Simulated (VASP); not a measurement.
# Pt in VASP: a series of runs, part 2 of 2

VASP 6.6.1. Earlier steps stand in the parts before.

## Step 3: Single point, PBEsol (strain +0.000 along x and y, -0.025 along z)

Input file INCAR:

```
SYSTEM = Pt
  ALGO = Normal
  EDIFF = 1E-6
  ENCUT = 500
  GGA = PS
  GGA_COMPAT = .False.
  ISIF = 2
  ISMEAR = 0
  LASPH = .True.
  LCHARG = .False.
  LREAL = .False.
  LWAVE = .False.
  NBANDS = 11
  NELM = 120
  PREC = Accurate
  SIGMA = 0.15
```

Input file KPOINTS:

```
k-points
0
Gamma
  22 22 22
  0 0 0
```

Input file POSCAR:

```
Pt
1.0
   -1.5842200000      1.5842200000      1.5446145000
    1.5842200000     -1.5842200000      1.5446145000
    1.5842200000      1.5842200000     -1.5446145000
Pt
1
Direct
    0.0000000000      0.0000000000      0.0000000000
```

Potentials or basis: VASP PAW PBE potentials, release 64 (Pt).

The run is started by

```sh
cat potpaw_PBE.64/Pt/POTCAR > POTCAR
mpirun -np 1 vasp_std > vasp.out
```

OUTCAR:

```text
SYSTEM = Pt
   EDIFF = 1E-6
   ENCUT = 500
   GGA = PS
   ISIF = 2
   ISMEAR = 0
   LASPH = .True.
   LREAL = .False.
   NELM = 120
   PREC = Accurate

 ion  position               nearest neighbor table
   1  0.000  0.000  0.000-

  LATTYP: Found a body centered tetragonal cell.
 ALAT       =     3.1684400000
 C/A-ratio  =     0.9750000000

  Lattice vectors:

 A1 = (  -1.5842200000,   1.5842200000,   1.5446145000)
 A2 = (   1.5842200000,  -1.5842200000,   1.5446145000)
 A3 = (   1.5842200000,   1.5842200000,  -1.5446145000)

Analysis of symmetry for initial positions (statically):
=====================================================================
 Subroutine PRICEL returns:
 Original cell was already a primitive cell.

 Routine SETGRP: Setting up the symmetry group for a
 body centered tetragonal supercell.

 Subroutine GETGRP returns: Found 16 space group operations
 (whereof 16 operations were pure point group operations)
 out of a pool of 16 trial point group operations.

The static configuration has the point symmetry D_4h.

[... 168 lines left out ...]
  band No.  band energies     occupation
      1       0.5956      2.00000
      2       6.6229      2.00000
      3       6.8459      2.00000
      4       6.8459      2.00000
      5       9.1921      2.00000
      6       9.4882      2.00000
      7      27.2727      0.00000
      8      27.2727      0.00000
      9      27.7784      0.00000
     10      37.5445      0.00000
     11      37.7980      0.00000
[... 309 lines left out ...]
 k-point    24 :      -0.4545    0.0455    0.0000
  band No.  band energies     occupation
      1       3.6646      2.00000
      2       5.2981      2.00000
      3       8.9898      2.00000
      4       9.3382      2.00000
      5      10.0183      1.99740
      6      11.4290      0.00000
      7      17.9924      0.00000
      8      23.7972      0.00000
      9      26.4413      0.00000
     10      34.6065      0.00000
     11      34.9132      0.00000

 [... further k-points ...]

------------------------ aborting loop because EDIFF is reached ----------------------------------------

  FORCE on cell =-STRESS in cart. coord.  units (eV):
  Direction    XX          YY          ZZ          XY          YZ          ZX
  --------------------------------------------------------------------------------------
  -------------------------------------------------------------------------------------
  Total       -0.4398094     -0.4398094     -0.7096975      0.0000000      0.0000000      0.0000000
  in kB      -45.4426898    -45.4426898    -73.3284934      0.0000000      0.0000000      0.0000000
  external PRESSURE =     -54.7379577 kB  Pullay stress =       0.0000000 kB

 VOLUME and BASIS-vectors are now :
 -----------------------------------------------------------------------------
  energy-cutoff  :      500.00
  volume of cell :       15.51
      direct lattice vectors                 reciprocal lattice vectors
    -1.584220000  1.584220000  1.544614500     0.000000000  0.315612731  0.323705365
     1.584220000 -1.584220000  1.544614500     0.315612731  0.000000000  0.323705365
     1.584220000  1.584220000 -1.544614500     0.315612731  0.315612731  0.000000000

 POSITION                                       TOTAL-FORCE (eV/Angst)
 -----------------------------------------------------------------------------------
      0.00000      0.00000      0.00000        -0.000000      0.000000      0.000000
 -----------------------------------------------------------------------------------
    total drift:                                0.000000     -0.000000      0.000000

  FREE ENERGIE OF THE ION-ELECTRON SYSTEM (eV)
  ---------------------------------------------------
  free  energy   TOTEN  =        -6.8523582491 eV

  energy  without entropy=       -6.8396085805  energy(sigma->0) =       -6.84598341
```

OSZICAR:

```text
N       E                     dE             d eps       ncg     rms          rms(c)
DAV:   1     0.375208766240E+02    0.37521E+02   -0.52248E+03 18900   0.815E+02
DAV:   2    -0.670477936309E+01   -0.44226E+02   -0.42198E+02 20844   0.172E+02
DAV:   3    -0.728508793851E+01   -0.58031E+00   -0.57784E+00 21523   0.188E+01
DAV:   4    -0.728735740308E+01   -0.22695E-02   -0.22693E-02 21292   0.138E+00
DAV:   5    -0.728737550116E+01   -0.18098E-04   -0.18098E-04 21760   0.114E-01    0.119E+01
DAV:   6    -0.689578283568E+01    0.39159E+00   -0.91575E-01 19659   0.744E+00    0.608E+00
DAV:   7    -0.685625384886E+01    0.39529E-01   -0.13877E-01 21141   0.281E+00    0.243E+00
DAV:   8    -0.685264045964E+01    0.36134E-02   -0.57758E-03 19893   0.692E-01    0.624E-01
DAV:   9    -0.685235405884E+01    0.28640E-03   -0.24584E-04 20853   0.142E-01    0.209E-02
DAV:  10    -0.685235802336E+01   -0.39645E-05   -0.30166E-06 21708   0.127E-02    0.422E-03
DAV:  11    -0.685235824908E+01   -0.22573E-06   -0.43369E-08 12210   0.197E-03
   1 F= -.68523582E+01 E0= -.68459834E+01  d E =-.127497E-01
```

Wall time 71 s (1 thread of Intel Xeon 8481C, shared host); peak memory 0.24 GiB.

What came out:

| Item | Value |
| --- | --- |
| Free energy | -6.8524 eV |
| Pressure | -5.5 GPa |
| Band gap on the k mesh | zero (bands 5 and 6 overlap by 2.20 eV) |

Levels at points of the mesh, in eV from the Fermi level:
```csv
k point,band 2,band 3,band 4,band 5,band 6,band 7,band 8,band 9
"(0.00, 0.00, 0.00)",-3.71,-3.49,-3.49,-1.15,-0.85,16.93,16.93,17.44
"(0.50, 0.00, 0.00)",-5.12,-1.12,-0.58,0.22,1.12,6.52,13.16,15.78
"(0.50, 0.50, 0.00)",-4.88,-1.38,-0.73,0.05,1.08,6.30,13.45,16.40
"(0.50, 0.50, 0.50)",-6.25,0.55,0.55,0.62,7.41,7.41,8.19,12.98
```

Caveat: the cell differs from its parent crystal (strain +0.000 along x and y, -0.025 along z); the cell stands under tension; the PAW data sets were made with another functional, which shifts forces and pressure a little; spin-orbit coupling is left out, which moves the levels of the heavy elements.

## Step 4: Single point, PBEsol (strain +0.025 along x and y, +0.025 along z)

Input file INCAR:

```
PREC = Accurate
ENCUT = 500
EDIFF = 1E-6
ISMEAR = 0
SIGMA = 0.15
LREAL = False
LASPH = True
NELM = 120
ALGO = Normal
ISIF = 2
LWAVE = False
LCHARG = False
GGA = PS
NBANDS = 11
GGA_COMPAT = False
```

Input file KPOINTS:

```
regular mesh
0
Gamma
  22 22 22
```

Input file POSCAR:

```
Pt
1.0
   -1.6238255000      1.6238255000      1.6238255000
    1.6238255000     -1.6238255000      1.6238255000
    1.6238255000      1.6238255000     -1.6238255000
Pt
1
Direct
    0.0000000000      0.0000000000      0.0000000000
```

Potentials or basis: VASP PAW PBE potentials, release 64 (Pt).

The run is started by

```sh
cat potpaw_PBE.64/Pt/POTCAR > POTCAR
mpirun -np 1 vasp_std > vasp.out
```

OUTCAR:

```text
PREC = Accurate
   ENCUT = 500
   EDIFF = 1E-6
   ISMEAR = 0
   LREAL = False
   LASPH = True
   NELM = 120
   ISIF = 2
   GGA = PS

 ion  position               nearest neighbor table
   1  0.000  0.000  0.000-

  LATTYP: Found a body centered cubic cell.
 ALAT       =     3.2476510000

  Lattice vectors:

 A1 = (  -1.6238255000,   1.6238255000,   1.6238255000)
 A2 = (   1.6238255000,  -1.6238255000,   1.6238255000)
 A3 = (   1.6238255000,   1.6238255000,  -1.6238255000)

Analysis of symmetry for initial positions (statically):
=====================================================================
 Subroutine PRICEL returns:
 Original cell was already a primitive cell.

 Routine SETGRP: Setting up the symmetry group for a
 body centered cubic supercell.

 Subroutine GETGRP returns: Found 48 space group operations
 (whereof 48 operations were pure point group operations)
 out of a pool of 48 trial point group operations.

The static configuration has the point symmetry O_h .

Analysis of symmetry for dynamics (positions and initial velocities):
=====================================================================
 Subroutine PRICEL returns:
 Original cell was already a primitive cell.

 Routine SETGRP: Setting up the symmetry group for a
 body centered cubic supercell.

 Subroutine GETGRP returns: Found 48 space group operations
 (whereof 48 operations were pure point group operations)
 out of a pool of 48 trial point group operations.

The dynamic configuration has the point symmetry O_h .

 Subroutine INISYM returns: Found 48 space group operations
 (whereof 48 operations are pure point group operations),
 and found     1 'primitive' translations

----------------------------------------------------------------------------------------

                                     Primitive cell

  volume of cell :      17.1269

  direct lattice vectors                    reciprocal lattice vectors
    -1.623825500  1.623825500  1.623825500     0.000000000  0.307914859  0.307914859
     1.623825500 -1.623825500  1.623825500     0.307914859  0.000000000  0.307914859
     1.623825500  1.623825500 -1.623825500     0.307914859  0.307914859  0.000000000

  length of vectors
     2.812548269  2.812548269  2.812548269     0.435457370  0.435457370  0.435457370

  position of ions in fractional coordinates (direct lattice)
     0.000000000  0.000000000  0.000000000

  ion indices of the primitive-cell ions
   primitive index   ion index
                 1           1

----------------------------------------------------------------------------------------

 KPOINTS: regular mesh

Automatic generation of k-mesh.
 Grid dimensions read from file:
 generate k-points for:   22   22   22

 Generating k-lattice:

  Cartesian coordinates                     Fractional coordinates (reciprocal lattice)
     0.000000000  0.013996130  0.013996130     0.045454545  0.000000000  0.000000000
     0.013996130  0.000000000  0.013996130     0.000000000  0.045454545  0.000000000
     0.013996130  0.013996130  0.000000000     0.000000000  0.000000000  0.045454545

  Length of vectors
     0.019793517  0.019793517  0.019793517

  Shift w.r.t. Gamma in fractional coordinates (k-lattice)
     0.000000000  0.000000000  0.000000000

 Subroutine IBZKPT returns following result:
 ===========================================

 Found    328 irreducible k-points:

 Following reciprocal coordinates:
            Coordinates               Weight
  0.000000  0.000000  0.000000      1.000000
  0.045455  0.000000  0.000000     12.000000
  0.090909  0.000000  0.000000     12.000000
  0.136364  0.000000  0.000000     12.000000
  0.181818  0.000000  0.000000     12.000000
  0.227273  0.000000  0.000000     12.000000
[... 16 lines left out ...]
  0.090909  0.090909  0.000000     24.000000
  0.136364  0.090909  0.000000     48.000000
 [... further k-points ...]
   k-points           NKPTS =    328   k-points in BZ     NKDIM =    328   number of bands    NBANDS=     11
   number of dos      NEDOS =    301   number of ions     NIONS =      1
   total plane-waves  NPLWV =  13824
   dimension x,y,z NGX =    24 NGY =   24 NGZ =   24
   dimension x,y,z NGXF=    48 NGYF=   48 NGZF=   48
   ions per type =               1
   NGX,Y,Z   is equivalent  to a cutoff of  14.19, 14.19, 14.19 a.u.
   NGXF,Y,Z  is equivalent  to a cutoff of  28.37, 28.37, 28.37 a.u.
 SYSTEM =  unknown system
   PREC   = accura    normal or accurate (medium, high low for compatibility)
   ISTART =      0    job   : 0-new  1-cont  2-samecut
   ICHARG =      2    charge: 1-file 2-atom 10-const
   ISPIN  =      1    spin polarized calculation?
   LNONCOLLINEAR =      F non collinear calculations
   LSORBIT =      F    spin-orbit coupling
   LASPH  =      T    aspherical Exc in radial PAW
   ENCUT  =  500.0 eV  36.75 Ry    6.06 a.u.   5.13  5.13  5.13*2*pi/ulx,y,z
   NELM   =    120;   NELMIN=  2; NELMDL= -5     # of ELM steps
   EDIFF  = 0.1E-05   stopping-criterion for ELM
   LREAL  =      F    real-space projection
   EDIFFG = 0.1E-04   stopping-criterion for IOM
   NSW    =      0    number of steps for IOM
   IBRION =     -1    ionic relax: 0-MD 1-quasi-New 2-CG
   NFREE  =      0    steps in history (QN), initial steepest desc. (CG)
   ISIF   =      2    stress and relaxation
   ISYM   =      2    0-nonsym 1-usesym 2-fastsym
   POTIM  = 0.5000    time-step for ionic-motion
   TEBEG  =    0.0;   TEEND  =   0.0 temperature during run
   PSTRESS=    0.0 pullay stress
   NELECT =      10.0000    total number of electrons
   NUPDOWN=      -1.0000    fix difference up-down
   EMIN   =  10.00;   EMAX   =-10.00  energy-range for DOS
   EFERMI =   0.00;   METHOD = LEGACY
   ISMEAR =     0;   SIGMA  =   0.15  broadening in eV -4-tet -1-fermi 0-gaus
   EFERMI_NEDOS =   21; number of points for ismear=-14 and -15
   IALGO  =     38    algorithm
   IMIX   =      4    mixing-type and parameters
     AMIX     =   0.40;   BMIX     =  1.00
     AMIX_MAG =   1.60;   BMIX_MAG =  1.00
  volume/ion in A,a.u.               =      17.13       115.58
  Fermi-wavevector in a.u.,A,eV,Ry     =   1.368303  2.585717 25.473534  1.872252
  Thomas-Fermi vector in A             =   2.494279
   LORBIT       =      0    0 simple, 1 ext, 2 COOP (PROOUT), +10 PAW based schemes
   GGA     = PS    functional components
   LHFCALC =     F    Hartree Fock is set to
   AEXX    =    0.0000 exact exchange contribution
   IVDW    =     0    specifies the selected vdW correction
   LEPSILON=     F    determine dielectric tensor
   LRPA    =     F    only Hartree local field effects (RPA)
 non-spin polarized calculation
 Gauss-broadening in eV      SIGMA  =   0.15
  energy-cutoff  :      500.00
  volume of cell :       17.13
 maximum number of plane-waves:       466
 NGX is ok and might be reduce to    24

 number of electron      10.0000001 magnetization

 Free energy of the ion-electron system (eV)
  ---------------------------------------------------
  ext. energy  EPLUGINS =         0.00000000
  ---------------------------------------------------
  free energy    TOTEN  =        -6.69108995 eV

  energy without entropy =       -6.67663873  energy(sigma->0) =       -6.68386434

 E-fermi :   8.6356     XC(G=0): -12.8783

 val. band max:        8.6277047979   @ k =   0.4545   0.0909   0.0000
 cond. band min:       8.6414873748   @ k =  -0.3636   0.4091   0.1364
 fundamental gap:      0.0137825769
 Fermi energy:         8.6355836275

 k-point     1 :       0.0000    0.0000    0.0000
  band No.  band energies     occupation
      1      -0.1120      2.00000
      2       5.5701      2.00000
      3       5.5701      2.00000
      4       5.5701      2.00000
      5       7.7975      2.00000
      6       7.7975      2.00000
      7      25.7121      0.00000
      8      25.7121      0.00000
      9      25.7121      0.00000
     10      34.5265      0.00000
     11      34.5280      0.00000
[... 309 lines left out ...]
 k-point    24 :       0.1364    0.0909    0.0000
  band No.  band energies     occupation
      1       1.2612      2.00000
      2       5.1955      2.00000
      3       5.3768      2.00000
      4       6.7392      2.00000
      5       7.3581      2.00000
      6       7.8961      2.00000
      7      24.8042      0.00000
      8      25.2246      0.00000
      9      27.0676      0.00000
     10      28.3985      0.00000
     11      30.6801      0.00000

 [... further k-points ...]

------------------------ aborting loop because EDIFF is reached ----------------------------------------

  FORCE on cell =-STRESS in cart. coord.  units (eV):
  Direction    XX          YY          ZZ          XY          YZ          ZX
  --------------------------------------------------------------------------------------
  -------------------------------------------------------------------------------------
  Total       -2.5700061     -2.5700061     -2.5700061     -0.0000000     -0.0000000      0.0000000
  in kB     -240.4178263   -240.4178263   -240.4178263     -0.0000000     -0.0000000      0.0000000
  external PRESSURE =    -240.4178263 kB  Pullay stress =       0.0000000 kB

 VOLUME and BASIS-vectors are now :
 -----------------------------------------------------------------------------
  energy-cutoff  :      500.00
  volume of cell :       17.13
      direct lattice vectors                 reciprocal lattice vectors
    -1.623825500  1.623825500  1.623825500     0.000000000  0.307914859  0.307914859
     1.623825500 -1.623825500  1.623825500     0.307914859  0.000000000  0.307914859
     1.623825500  1.623825500 -1.623825500     0.307914859  0.307914859  0.000000000

 POSITION                                       TOTAL-FORCE (eV/Angst)
 -----------------------------------------------------------------------------------
      0.00000      0.00000      0.00000         0.000000      0.000000     -0.000000
 -----------------------------------------------------------------------------------
    total drift:                               -0.000000      0.000000      0.000000

  FREE ENERGIE OF THE ION-ELECTRON SYSTEM (eV)
  ---------------------------------------------------
  free  energy   TOTEN  =        -6.6910899476 eV

  energy  without entropy=       -6.6766387250  energy(sigma->0) =       -6.68386434
```

OSZICAR:

```text
N       E                     dE             d eps       ncg     rms          rms(c)
DAV:   1     0.366872286149E+02    0.36687E+02   -0.51355E+03  7416   0.804E+02
DAV:   2    -0.656256355323E+01   -0.43250E+02   -0.41327E+02  8212   0.167E+02
DAV:   3    -0.713553314808E+01   -0.57297E+00   -0.56820E+00  8401   0.184E+01
DAV:   4    -0.713788801329E+01   -0.23549E-02   -0.23547E-02  8328   0.139E+00
DAV:   5    -0.713790858605E+01   -0.20573E-04   -0.20573E-04  8476   0.122E-01    0.898E+00
DAV:   6    -0.672115832634E+01    0.41675E+00   -0.11575E+00  7648   0.802E+00    0.453E+00
DAV:   7    -0.669416952460E+01    0.26989E-01   -0.96038E-02  8278   0.224E+00    0.222E+00
DAV:   8    -0.669128946947E+01    0.28801E-02   -0.31930E-03  7804   0.500E-01    0.518E-01
DAV:   9    -0.669108725168E+01    0.20222E-03   -0.16277E-04  8122   0.113E-01    0.270E-02
DAV:  10    -0.669108984740E+01   -0.25957E-05   -0.24573E-06  8333   0.112E-02    0.420E-03
DAV:  11    -0.669108994756E+01   -0.10017E-06   -0.61182E-08  4745   0.224E-03
   1 F= -.66910899E+01 E0= -.66838643E+01  d E =-.144512E-01
```

stdout:

```text
POSCAR found type information on POSCAR Pt
 POSCAR found :  1 types and       1 ions
 scaLAPACK will be used
 -----------------------------------------------------------------------------
|                                                                             |
|                                                                             |
|     You enforced a specific xc type in the INCAR file but a different       |
|     I HOPE YOU KNOW WHAT YOU ARE DOING!                                     |
|                                                                             |
 -----------------------------------------------------------------------------

 LDA part: xc-table for (Slater+PW92), standard interpolation
 POSCAR, INCAR and KPOINTS ok, starting setup
 FFT: planning ... GRIDC
 FFT: planning ... GRID_SOFT
 FFT: planning ... GRID
 WAVECAR not read
 entering main loop
```

Run time: 30 s. Hardware: 1 thread of Intel Xeon 8481C, shared host; peak memory 0.19 GiB.

What came out:

| Quantity | Value |
| --- | --- |
| Free energy | -6.6911 eV |
| Pressure | -24.0 GPa |
| Band gap on the k mesh | zero (bands 5 and 6 overlap by 1.86 eV) |

Levels at points of the mesh, in eV from the Fermi level:
```
           k point  band 3  band 4  band 5  band 6  band 7  band 8
(0.00, 0.00, 0.00)   -3.07   -3.07   -0.84   -0.84   17.08   17.08
(0.50, 0.00, 0.00)   -1.02   -0.57    0.47    0.90    5.62   13.19
(0.50, 0.50, 0.50)    0.45    0.45    0.45    7.44    7.44    7.44
```

Caveat: the cell differs from its parent crystal (strain +0.025 along x and y, +0.025 along z); the cell stands under tension; the PAW data sets were made with another functional, which shifts forces and pressure a little; spin-orbit coupling is left out, which moves the levels of the heavy elements.

## Step 5: Summary

| cell | gap on the mesh (eV) | pressure (GPa) |
| --- | --- | --- |
| a = 2.790 Å, angles 110.8, 110.8, 106.8°, 1 atom | none | -20.5 |
| a = 2.721 Å, angles 108.8, 108.8, 110.8°, 1 atom | none | -5.5 |
| a = 2.813 Å, angles 109.5°, 1 atom | none | -24.0 |

Alike in all rows: task single point; level PBEsol; potentials or basis VASP PAW PBE potentials, release 64 (Pt); no spin polarisation; k mesh 22 × 22 × 22; cutoff (eV) 500; smearing gaussian 0.15 eV.

Caveats: the cell stands under tension; the PAW data sets were made with another functional, which shifts forces and pressure a little; spin-orbit coupling is left out, which moves the levels of the heavy elements.

Total energies depend on the potentials used, so only differences within one code and one set of settings carry meaning.
